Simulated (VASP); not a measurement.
# Al (P6_3/mmc) in VASP: a series of runs

Runs on Al. Level: r2SCAN. Tasks: single point, relaxation of cell and atoms.

Everything below comes from runs of VASP 6.6.1. Logs are shortened: lines on timing, memory, paths and dates and some standing lists are left out, and cuts for length are marked.

**1. The cell of the first run**

It takes space group P6_3/mmc (No. 194, hexagonal). The conventional cell has a = 2.652 Å, b = 2.652 Å, c = 4.494 Å, α = 90.00°, β = 90.00°, γ = 120.00°. Within 3.5 Å of Al (site symmetry -6m2) lie 12 Al at 2.65 to 2.72 Å.

This isn't the form of Al at room conditions, which is fcc.

**2. Single point, r2SCAN**

POSCAR

```
Al
1.0
    2.6520347579      0.0000000000      0.0000000000
   -1.3260173790      2.2967294721      0.0000000000
    0.0000000000      0.0000000000      4.4941361690
Al
2
Direct
    0.3333333333      0.6666666667      0.2500000000
    0.6666666667      0.3333333333      0.7500000000
```

INCAR.step1

```
SYSTEM = Al
ALGO = Normal
EDIFF = 1E-5
ENCUT = 550
GGA = PE
GGA_COMPAT = .False.
ISMEAR = -1
LASPH = .True.
LCHARG = .False.
LREAL = .False.
LWAVE = .True.
NBANDS = 10
NELM = 120
PREC = Accurate
SIGMA = 0.1
```

INCAR.step2

```
SYSTEM = Al
ALGO = Normal
EDIFF = 1E-6
ENCUT = 550
GGA_COMPAT = .False.
ISIF = 2
ISMEAR = -1
ISTART = 1
LASPH = .True.
LCHARG = .False.
LMIXTAU = .True.
LREAL = .False.
LWAVE = .False.
METAGGA = R2SCAN
NBANDS = 10
NELM = 120
PREC = Accurate
SIGMA = 0.1
```

KPOINTS

```
k-points
0
Gamma
  9 9 5
  0 0 0
```

Potentials or basis: VASP PAW PBE potentials, release 64 (Al).

Run with:

```console
$ cat potpaw_PBE.64/Al/POTCAR > POTCAR
$ cp INCAR.step1 INCAR
$ mpirun -np 1 vasp_std > vasp.out
$ cp INCAR.step2 INCAR
$ mpirun -np 1 vasp_std > vasp.out
```

OUTCAR:

```text
SYSTEM = Al
   EDIFF = 1E-6
   ENCUT = 550
   ISIF = 2
   ISMEAR = -1
   ISTART = 1
   LASPH = .True.
   LREAL = .False.
   METAGGA = R2SCAN
   NELM = 120
   PREC = Accurate

 ion  position               nearest neighbor table
   1  0.333  0.667  0.250-   2 2.72   2 2.72   2 2.72   2 2.72   2 2.72   2 2.72
   2  0.667  0.333  0.750-   1 2.72   1 2.72   1 2.72   1 2.72   1 2.72   1 2.72

  LATTYP: Found a hexagonal cell.
 ALAT       =     2.6520347579
 C/A-ratio  =     1.6945992716

  Lattice vectors:

 A1 = (   2.6520347579,   0.0000000000,   0.0000000000)
 A2 = (  -1.3260173790,   2.2967294721,   0.0000000000)
 A3 = (   0.0000000000,   0.0000000000,   4.4941361690)

Analysis of symmetry for initial positions (statically):
=====================================================================
 Subroutine PRICEL returns:
 Original cell was already a primitive cell.

 Routine SETGRP: Setting up the symmetry group for a
 hexagonal supercell.

 Subroutine GETGRP returns: Found 24 space group operations
 (whereof 12 operations were pure point group operations)
 out of a pool of 24 trial point group operations.

The static configuration has the point symmetry D_3d.
 The point group associated with its full space group is D_6h.

Analysis of symmetry for dynamics (positions and initial velocities):
=====================================================================
 Subroutine PRICEL returns:
 Original cell was already a primitive cell.

 Routine SETGRP: Setting up the symmetry group for a
 hexagonal supercell.

 Subroutine GETGRP returns: Found 24 space group operations
 (whereof 12 operations were pure point group operations)
 out of a pool of 24 trial point group operations.

The dynamic configuration has the point symmetry D_3d.
 The point group associated with its full space group is D_6h.

 Subroutine INISYM returns: Found 24 space group operations
 (whereof 12 operations are pure point group operations),
 and found     1 'primitive' translations

----------------------------------------------------------------------------------------

                                     Primitive cell

  volume of cell :      27.3738

  direct lattice vectors                    reciprocal lattice vectors
     2.652034758  0.000000000  0.000000000     0.377068965  0.217700868  0.000000000
    -1.326017379  2.296729472  0.000000000     0.000000000  0.435401736  0.000000000
     0.000000000  0.000000000  4.494136169     0.000000000  0.000000000  0.222512172

  length of vectors
[... 89 lines left out ...]
   ISYM   =      2    0-nonsym 1-usesym 2-fastsym
   POTIM  = 0.5000    time-step for ionic-motion
   TEBEG  =    0.0;   TEEND  =   0.0 temperature during run
   PSTRESS=    0.0 pullay stress
   NELECT =       6.0000    total number of electrons
   NUPDOWN=      -1.0000    fix difference up-down
   EMIN   =  10.00;   EMAX   =-10.00  energy-range for DOS
   EFERMI =   0.00;   METHOD = LEGACY
   ISMEAR =    -1;   SIGMA  =   0.10  broadening in eV -4-tet -1-fermi 0-gaus
   EFERMI_NEDOS =   21; number of points for ismear=-14 and -15
   IALGO  =     38    algorithm
   IMIX   =      4    mixing-type and parameters
     AMIX     =   0.40;   BMIX     =  1.00
     AMIX_MAG =   1.60;   BMIX_MAG =  1.00
  volume/ion in A,a.u.               =      13.69        92.36
  Fermi-wavevector in a.u.,A,eV,Ry     =   0.987067  1.865287 13.256185  0.974302
  Thomas-Fermi vector in A             =   2.118494
   LORBIT       =      0    0 simple, 1 ext, 2 COOP (PROOUT), +10 PAW based schemes
   METAGGA = R2SCAN    functional components
   LHFCALC =     F    Hartree Fock is set to
   AEXX    =    0.0000 exact exchange contribution
   IVDW    =     0    specifies the selected vdW correction
   LEPSILON=     F    determine dielectric tensor
   LRPA    =     F    only Hartree local field effects (RPA)
 non-spin polarized calculation
  energy-cutoff  :      550.00
  volume of cell :       27.37
 maximum number of plane-waves:       825
   NGX = 11   NGY = 11   NGZ = 17

 number of electron       6.0000000 magnetization

 Free energy of the ion-electron system (eV)
  ---------------------------------------------------
  ext. energy  EPLUGINS =         0.00000000
  ---------------------------------------------------
  free energy    TOTEN  =       -13.17388004 eV

  energy without entropy =      -13.15091153  energy(sigma->0) =      -13.16239578

 E-fermi :  10.1202     XC(G=0): -11.6219

 val. band max:       10.1189228874   @ k =   0.3333   0.3333   0.4000
 cond. band min:      10.1528868390   @ k =   0.3333  -0.0000   0.0000
 fundamental gap:      0.0339639516
 Fermi energy:        10.1202134544

 k-point     1 :       0.0000    0.0000    0.0000
  band No.  band energies     occupation
      1      -3.1278      2.00000
      2       4.0589      2.00000
      3       4.7950      2.00000
      4      23.2760      0.00000
      5      23.3817      0.00000
      6      23.3817      0.00000
      7      23.7949      0.00000
      8      23.7949      0.00000
      9      26.6507      0.00000
     10      27.7164      0.00000
[... 287 lines left out ...]
 k-point    24 :       0.3333    0.3333    0.2000
  band No.  band energies     occupation
      1       6.4052      2.00000
      2       6.6256      2.00000
      3       6.6256      2.00000
      4      10.7003      0.00603
      5      11.5954      0.00000
      6      11.5954      0.00000
      7      16.6320      0.00000
      8      17.9097      0.00000
      9      17.9097      0.00000
     10      29.4023      0.00000

 [... further k-points ...]

------------------------ aborting loop because EDIFF is reached ----------------------------------------

  FORCE on cell =-STRESS in cart. coord.  units (eV):
  Direction    XX          YY          ZZ          XY          YZ          ZX
  --------------------------------------------------------------------------------------
  -------------------------------------------------------------------------------------
  Total        3.3343715      3.3343715      3.3386250     -0.0000000      0.0000000      0.0000000
  in kB      195.1593166    195.1593166    195.4082681     -0.0000000      0.0000000      0.0000000
  external PRESSURE =     195.2423005 kB  Pullay stress =       0.0000000 kB

 VOLUME and BASIS-vectors are now :
 -----------------------------------------------------------------------------
  energy-cutoff  :      550.00
  volume of cell :       27.37
      direct lattice vectors                 reciprocal lattice vectors
     2.652034758  0.000000000  0.000000000     0.377068965  0.217700868  0.000000000
    -1.326017379  2.296729472  0.000000000     0.000000000  0.435401736  0.000000000
     0.000000000  0.000000000  4.494136169     0.000000000  0.000000000  0.222512172

 POSITION                                       TOTAL-FORCE (eV/Angst)
 -----------------------------------------------------------------------------------
     -0.00000      1.53115      1.12353         0.000000     -0.000000      0.000000
      1.32602      0.76558      3.37060        -0.000000      0.000000      0.000000
 -----------------------------------------------------------------------------------
    total drift:                                0.000000     -0.000000     -0.000000

  FREE ENERGIE OF THE ION-ELECTRON SYSTEM (eV)
  ---------------------------------------------------
  free  energy   TOTEN  =       -13.1738800396 eV

  energy  without entropy=      -13.1509115281  energy(sigma->0) =      -13.16239578
```

OUTCAR.step1:

```text
SYSTEM = Al
   EDIFF = 1E-5
   ENCUT = 550
   GGA = PE
   ISMEAR = -1
   LASPH = .True.
   LREAL = .False.
[... 534 lines left out ...]
     -0.00000      1.53115      1.12353        -0.000000      0.000000      0.000000
      1.32602      0.76558      3.37060         0.000000     -0.000000      0.000000
 -----------------------------------------------------------------------------------
    total drift:                                0.000000     -0.000000     -0.000000

  FREE ENERGIE OF THE ION-ELECTRON SYSTEM (eV)
  ---------------------------------------------------
  free  energy   TOTEN  =        -7.0964664566 eV

  energy  without entropy=       -7.0737579942  energy(sigma->0) =       -7.08511223
```

Wall time 23 s (1 thread of Intel Xeon 8481C, shared host); peak memory 0.14 GiB.

Results:

| Item | Value |
| --- | --- |
| Free energy | -13.1739 eV |
| Pressure | 19.5 GPa |
| Band gap on the k mesh | zero (bands 3 and 4 overlap by 5.20 eV) |

Caveat: the cell stands under pressure; the PAW data sets were made with another functional, which shifts forces and pressure a little.

**3. Single point, r2SCAN**

This run uses another cell than the first one, of 12.36 Å³/atom.

POSCAR

```
Al
1.0
    2.5687751834      0.0000000000      0.0000000000
   -1.2843875917      2.2246245654      0.0000000000
    0.0000000000      0.0000000000      4.3262585624
Al
2
Direct
    0.3333333333      0.6666666667      0.2500000000
    0.6666666667      0.3333333333      0.7500000000
```

INCAR.step1

```
SYSTEM = Al
ALGO     = Normal         ! electronic algorithm
EDIFF    = 1E-5           ! SCF threshold, eV
ENCUT    = 550            ! plane-wave cutoff, eV
GGA      = PE             ! functional
GGA_COMPAT= .False.      
ISMEAR   = -1             ! smearing method
LASPH    = .True.         ! aspherical terms in the spheres
LCHARG   = .False.        ! write CHGCAR
LREAL    = .False.        ! projectors in reciprocal space
LWAVE    = .True.         ! write WAVECAR
NBANDS   = 10             ! bands
NELM     = 120            ! most SCF steps
PREC     = Accurate       ! precision mode
SIGMA    = 0.1            ! smearing width, eV
```

INCAR.step2

```
SYSTEM = Al
ALGO     = Normal         ! electronic algorithm
EDIFF    = 1E-6           ! SCF threshold, eV
ENCUT    = 550            ! plane-wave cutoff, eV
GGA_COMPAT= .False.      
ISIF     = 2              ! what is computed and relaxed
ISMEAR   = -1             ! smearing method
ISTART   = 1            
LASPH    = .True.         ! aspherical terms in the spheres
LCHARG   = .False.        ! write CHGCAR
LMIXTAU  = .True.       
LREAL    = .False.        ! projectors in reciprocal space
LWAVE    = .False.        ! write WAVECAR
METAGGA  = R2SCAN         ! meta-GGA
NBANDS   = 10             ! bands
NELM     = 120            ! most SCF steps
PREC     = Accurate       ! precision mode
SIGMA    = 0.1            ! smearing width, eV
```

KPOINTS is that of step 2.

Potentials or basis: VASP PAW PBE potentials, release 64 (Al).

Run with:

```console
$ cat potpaw_PBE.64/Al/POTCAR > POTCAR
$ cp INCAR.step1 INCAR
$ mpirun -np 1 vasp_std > vasp.out
$ cp INCAR.step2 INCAR
$ mpirun -np 1 vasp_std > vasp.out
```

Run time: 36 s. Hardware: 1 thread of Intel Xeon 8481C, shared host; peak memory 0.14 GiB.

Results (log left out):

```yaml
Free_energy: -12.6978 eV
Pressure: 39.4 GPa
Band_gap_on_the_k_mesh: zero (bands 3 and 4 overlap by 5.42 eV)
```

Levels at points of the mesh, in eV from the Fermi level:
```
           k point  band 1  band 2  band 3  band 4  band 5  band 6  band 7  band 8
(0.00, 0.00, 0.00)  -14.05   -6.49   -5.42   13.81   13.81   13.84   14.53   14.53
```

Caveat: the cell stands under pressure; the PAW data sets were made with another functional, which shifts forces and pressure a little.

(Continued in part 2 of 2.)

The gap in the log of VASP goes by the Fermi energy; the results here count the filled bands.